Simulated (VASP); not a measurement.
# SrVO3 (Pm-3m) in VASP: single point with r2SCAN+U

Aim: the single point of SrVO3 with r2SCAN+U.

Program: VASP 6.6.1. These are calculated values, not measurements. Logs are shortened: lines on timing, memory, paths and dates and some standing lists are left out, and cuts for length are marked.

## (1) The cell of the first run

The structure is cubic, space group Pm-3m (No. 221). Conventional cell: a = 3.840 Å, b = 3.840 Å, c = 3.840 Å, α = 90.00°, β = 90.00°, γ = 90.00°. Within 3.6 Å of Sr (site symmetry m-3m) lie 12 O at 2.72 Å and 8 V at 3.33 Å. V (site symmetry m-3m) has 6 O at 1.92 Å within 2.5 Å. Within 2.5 Å of O (site symmetry 4/mmm) lie 2 V at 1.92 Å.

## (2) Single point, r2SCAN+U

POSCAR

```
SrVO3
1.0
    3.8398620000      0.0000000000      0.0000000000
    0.0000000000      3.8398620000      0.0000000000
    0.0000000000      0.0000000000      3.8398620000
Sr V O
1 1 3
Direct
    0.5000000000      0.5000000000      0.5000000000
    0.0000000000      0.0000000000      0.0000000000
    0.5000000000      0.0000000000      0.0000000000
    0.0000000000      0.5000000000      0.0000000000
    0.0000000000      0.0000000000      0.5000000000
```

INCAR.step1

```
ALGO     = Normal         # electronic algorithm
EDIFF    = 1E-4           # SCF threshold, eV
ENCUT    = 520            # plane-wave cutoff, eV
GGA      = PE             # functional
ISMEAR   = -5             # smearing method
LASPH    = True           # aspherical terms in the spheres
LCHARG   = False          # write CHGCAR
LDAU     = True           # DFT+U
LDAUJ    = 0 0.91 0     
LDAUL    = -1 2 -1        # shell
LDAUTYPE = 1            
LDAUU    = 0 2.47 0       # U, eV
LMAXMIX  = 4              # l up to which the mixer works
LREAL    = False          # projectors in reciprocal space
LWAVE    = True           # write WAVECAR
NBANDS   = 28             # bands
NELM     = 150            # most SCF steps
PREC     = Accurate       # precision mode
SIGMA    = 0.1            # smearing width, eV
```

INCAR.step2

```
ALGO     = Normal         # electronic algorithm
EDIFF    = 1E-6           # SCF threshold, eV
ENCUT    = 520            # plane-wave cutoff, eV
ISIF     = 2              # what is computed and relaxed
ISMEAR   = -1             # smearing method
ISTART   = 1            
LASPH    = True           # aspherical terms in the spheres
LCHARG   = False          # write CHGCAR
LDAU     = True           # DFT+U
LDAUJ    = 0 0.91 0     
LDAUL    = -1 2 -1        # shell
LDAUPRINT= 1            
LDAUTYPE = 1            
LDAUU    = 0 2.47 0       # U, eV
LMAXMIX  = 4              # l up to which the mixer works
LMIXTAU  = True         
LORBIT   = 11             # projections on sites
LREAL    = False          # projectors in reciprocal space
LWAVE    = False          # write WAVECAR
METAGGA  = R2SCAN         # meta-GGA
NBANDS   = 28             # bands
NELM     = 150            # most SCF steps
PREC     = Accurate       # precision mode
SIGMA    = 0.1            # smearing width, eV
```

KPOINTS

```
k-points
0
Gamma
  9 9 9
```

Potentials or basis: VASP PAW PBE potentials, release 64 (Sr_sv, V_sv, O).

Run with:

```console
cat potpaw_PBE.64/Sr_sv/POTCAR potpaw_PBE.64/V_sv/POTCAR potpaw_PBE.64/O/POTCAR > POTCAR
cp INCAR.step1 INCAR
mpirun -np 1 vasp_std > vasp.out
cp INCAR.step2 INCAR
mpirun -np 1 vasp_std > vasp.out
```

OUTCAR:

```text
EDIFF = 1E-6
   ENCUT = 520
   ISIF = 2
   ISMEAR = -1
   ISTART = 1
   LASPH = True
   LORBIT = 11
   LREAL = False
   METAGGA = R2SCAN
   NELM = 150
   PREC = Accurate

 ion  position               nearest neighbor table
   1  0.500  0.500  0.500-   3 2.72   4 2.72   5 2.72   3 2.72   4 2.72   3 2.72   5 2.72   3 2.72
                             4 2.72   5 2.72   4 2.72   5 2.72   2 3.33   2 3.33   2 3.33   2 3.33
   2  0.000  0.000  0.000-   3 1.92   4 1.92   5 1.92   5 1.92   4 1.92   3 1.92   1 3.33   1 3.33
                             1 3.33   1 3.33   1 3.33   1 3.33   1 3.33   1 3.33
   3  0.500  0.000  0.000-   2 1.92   2 1.92   1 2.72   1 2.72   1 2.72   1 2.72
   4  0.000  0.500  0.000-   2 1.92   2 1.92   1 2.72   1 2.72   1 2.72   1 2.72
   5  0.000  0.000  0.500-   2 1.92   2 1.92   1 2.72   1 2.72   1 2.72   1 2.72

  LATTYP: Found a simple cubic cell.
 ALAT       =     3.8398620000

  Lattice vectors:

 A1 = (   3.8398620000,   0.0000000000,   0.0000000000)
 A2 = (   0.0000000000,   3.8398620000,   0.0000000000)
 A3 = (   0.0000000000,   0.0000000000,   3.8398620000)

Analysis of symmetry for initial positions (statically):
=====================================================================
 Subroutine PRICEL returns:
 Original cell was already a primitive cell.

 Routine SETGRP: Setting up the symmetry group for a
 simple cubic supercell.

 Subroutine GETGRP returns: Found 48 space group operations
 (whereof 48 operations were pure point group operations)
 out of a pool of 48 trial point group operations.

The static configuration has the point symmetry O_h .

Analysis of symmetry for dynamics (positions and initial velocities):
=====================================================================
 Subroutine PRICEL returns:
 Original cell was already a primitive cell.

 Routine SETGRP: Setting up the symmetry group for a
 simple cubic supercell.

 Subroutine GETGRP returns: Found 48 space group operations
 (whereof 48 operations were pure point group operations)
 out of a pool of 48 trial point group operations.
[... 167 lines left out ...]
  0.0000 -0.0000 -0.0000  0.0000  0.3019

 occupancies and eigenvectors

  o =  0.2806  v =  0.0000 -0.9217 -0.0000 -0.3878 -0.0000  0.0000  0.0000  0.0000  0.0000  0.0000      0.0000  0.0000  0.0000  0.0000  0.0000  0.0000  0.0000  0.0000  0.0000  0.0000
  o =  0.2806  v =  0.0000  0.0000  0.0000  0.0000  0.0000  0.0000 -0.9217 -0.0000 -0.3878 -0.0000      0.0000  0.0000  0.0000  0.0000  0.0000  0.0000  0.0000  0.0000  0.0000  0.0000
  o =  0.2806  v =  0.0000 -0.3878 -0.0000  0.9217 -0.0000  0.0000  0.0000  0.0000  0.0000  0.0000      0.0000  0.0000  0.0000  0.0000  0.0000  0.0000  0.0000  0.0000  0.0000  0.0000
  o =  0.2806  v =  0.0000  0.0000  0.0000  0.0000  0.0000  0.0000 -0.3878 -0.0000  0.9217 -0.0000      0.0000  0.0000  0.0000  0.0000  0.0000  0.0000  0.0000  0.0000  0.0000  0.0000
  o =  0.2806  v =  1.0000  0.0000  0.0000  0.0000  0.0000  0.0000  0.0000  0.0000  0.0000  0.0000      0.0000  0.0000  0.0000  0.0000  0.0000  0.0000  0.0000  0.0000  0.0000  0.0000
  o =  0.2806  v =  0.0000  0.0000  0.0000  0.0000  0.0000  1.0000  0.0000  0.0000  0.0000  0.0000      0.0000  0.0000  0.0000  0.0000  0.0000  0.0000  0.0000  0.0000  0.0000  0.0000
  o =  0.3019  v =  0.0000  0.0000  0.0000  0.0000  0.0000  0.0000 -0.0000  1.0000  0.0000  0.0082      0.0000  0.0000  0.0000  0.0000  0.0000  0.0000  0.0000  0.0000  0.0000  0.0000
  o =  0.3019  v =  0.0000 -0.0000  1.0000  0.0000  0.0082  0.0000  0.0000  0.0000  0.0000  0.0000      0.0000  0.0000  0.0000  0.0000  0.0000  0.0000  0.0000  0.0000  0.0000  0.0000
  o =  0.3019  v =  0.0000  0.0000  0.0000  0.0000  0.0000  0.0000  0.0000  0.0082 -0.0000 -1.0000      0.0000  0.0000  0.0000  0.0000  0.0000  0.0000  0.0000  0.0000  0.0000  0.0000
  o =  0.3019  v =  0.0000  0.0000  0.0082 -0.0000 -1.0000  0.0000  0.0000  0.0000  0.0000  0.0000      0.0000  0.0000  0.0000  0.0000  0.0000  0.0000  0.0000  0.0000  0.0000  0.0000

 number of electron      41.0000017 magnetization

 Free energy of the ion-electron system (eV)
  ---------------------------------------------------
  ext. energy  EPLUGINS =         0.00000000
  ---------------------------------------------------
  free energy    TOTEN  =       -60.76855059 eV

  energy without entropy =      -60.70414187  energy(sigma->0) =      -60.73634623

 E-fermi :   6.3840     XC(G=0): -12.2797

 val. band max:        6.3815880126   @ k =   0.3333   0.2222   0.0000
 cond. band min:       6.3951636039   @ k =   0.4444   0.2222   0.0000
 fundamental gap:      0.0135755913
 Fermi energy:         6.3840342900

 k-point     1 :       0.0000    0.0000    0.0000
  band No.  band energies     occupation
      1     -62.6079      2.00000
      2     -35.2949      2.00000
      3     -35.2949      2.00000
      4     -35.2949      2.00000
      5     -29.6180      2.00000
      6     -14.7727      2.00000
[... 733 lines left out ...]
     27      13.2189      0.00000
     28      13.6509      0.00000

 [... further k-points ...]
[... 5 lines left out ...]
  --------------------------------------------------------------------------------------
  -------------------------------------------------------------------------------------
  Total        0.1904580      0.1904580      0.1904580     -0.0000000     -0.0000000      0.0000000
  in kB        5.3896786      5.3896786      5.3896786     -0.0000000     -0.0000000      0.0000000
  external PRESSURE =       5.3896786 kB  Pullay stress =       0.0000000 kB

 VOLUME and BASIS-vectors are now :
 -----------------------------------------------------------------------------
  energy-cutoff  :      520.00
  volume of cell :       56.62
      direct lattice vectors                 reciprocal lattice vectors
     3.839862000  0.000000000  0.000000000     0.260426026  0.000000000  0.000000000
     0.000000000  3.839862000  0.000000000     0.000000000  0.260426026  0.000000000
     0.000000000  0.000000000  3.839862000     0.000000000  0.000000000  0.260426026

 POSITION                                       TOTAL-FORCE (eV/Angst)
 -----------------------------------------------------------------------------------
      1.91993      1.91993      1.91993         0.000000      0.000000      0.000000
      0.00000      0.00000      0.00000         0.000000      0.000000      0.000000
      1.91993      0.00000      0.00000         0.000000      0.000000      0.000000
      0.00000      1.91993      0.00000         0.000000      0.000000      0.000000
      0.00000      0.00000      1.91993         0.000000      0.000000      0.000000
 -----------------------------------------------------------------------------------
    total drift:                                0.000000     -0.000000      0.000000

  FREE ENERGIE OF THE ION-ELECTRON SYSTEM (eV)
  ---------------------------------------------------
  free  energy   TOTEN  =       -60.7685505879 eV

  energy  without entropy=      -60.7041418680  energy(sigma->0) =      -60.73634623

 total charge

# of ion       s       p       d       tot
------------------------------------------
    1        1.999   5.892   0.203   8.094
    2        2.280   6.348   2.854  11.482
    3        1.569   3.518   0.000   5.087
    4        1.569   3.518   0.000   5.087
    5        1.569   3.518   0.000   5.087
--------------------------------------------------
tot          8.985  22.794   3.057  34.836
```

OUTCAR.step1:

```text
EDIFF = 1E-4
   ENCUT = 520
   GGA = PE
   ISMEAR = -5
   LASPH = True
   LREAL = False
[... 984 lines left out ...]
      1.91993      0.00000      0.00000         0.000000      0.000000      0.000000
      0.00000      1.91993      0.00000         0.000000      0.000000      0.000000
      0.00000      0.00000      1.91993         0.000000      0.000000      0.000000
 -----------------------------------------------------------------------------------
    total drift:                                0.000000     -0.000000      0.000000

  FREE ENERGIE OF THE ION-ELECTRON SYSTEM (eV)
  ---------------------------------------------------
  free  energy   TOTEN  =       -37.6338647978 eV

  energy  without entropy=      -37.6338647978  energy(sigma->0) =      -37.63386480
```

OSZICAR.step1:

```text
N       E                     dE             d eps       ncg     rms          rms(c)
DAV:   1     0.402546959255E+03    0.40255E+03   -0.21892E+04  1960   0.151E+03
DAV:   2    -0.204262131374E+02   -0.42297E+03   -0.40943E+03  2280   0.430E+02
DAV:   3    -0.475066597394E+02   -0.27080E+02   -0.26896E+02  2368   0.112E+02
DAV:   4    -0.484608616073E+02   -0.95420E+00   -0.95170E+00  3232   0.149E+01
DAV:   5    -0.484745637799E+02   -0.13702E-01   -0.13687E-01  2452   0.139E+00    0.387E+01
DAV:   6    -0.390451745496E+02    0.94294E+01   -0.72137E+01  2336   0.647E+01    0.174E+01
DAV:   7    -0.382543788173E+02    0.79080E+00   -0.21795E+01  2192   0.432E+01    0.173E+01
DAV:   8    -0.376539745705E+02    0.60040E+00   -0.18763E+00  2332   0.123E+01    0.614E+00
DAV:   9    -0.376710532203E+02   -0.17079E-01   -0.42305E-01  2616   0.536E+00    0.215E+00
DAV:  10    -0.376347076075E+02    0.36346E-01   -0.19975E-01  2112   0.448E+00    0.553E-01
DAV:  11    -0.376377330405E+02   -0.30254E-02   -0.29731E-02  2332   0.155E+00    0.723E-01
DAV:  12    -0.376337962667E+02    0.39368E-02   -0.12408E-02  2300   0.108E+00    0.405E-02
DAV:  13    -0.376338647978E+02   -0.68531E-04   -0.78556E-04  2100   0.161E-01
   1 F= -.37633865E+02 E0= -.37633865E+02  d E =0.000000E+00
```

It took 2.5 min on 1 thread of Intel Xeon Platinum 8488C (Sapphire Rapids), shared host; peak memory 0.2 GiB.

Results:

```yaml
Free_energy: -60.7686 eV
Pressure: 0.5 GPa
Band_gap_on_the_k_mesh: zero (an odd number of electrons rules out a gap without spin polarisation)
Valence_electrons_inside_the_program's_atomic_spheres: Sr 8.09; V 11.48; O 5.09
```

Levels at points of the mesh, in eV from the Fermi level:
```
           k point  band 18  band 19  band 20  band 21  band 22  band 23
(0.00, 0.00, 0.00)    -2.81    -2.81    -2.81    -0.93    -0.93    -0.93
```

Eigenvalues of the final occupation matrices:
```
    site  spin  trace               eigenvalues
site 2 d     1   1.45  0.28 0.28 0.28 0.30 0.30
site 2 d     2   1.45  0.28 0.28 0.28 0.30 0.30
```

Caveat: the PAW data sets were made with another functional, which shifts forces and pressure a little; an odd number of electrons without spin polarisation forces a metal; a magnetic or distorted state may lie lower; the run has no spin polarisation; U without spin polarisation on a metal has little footing.
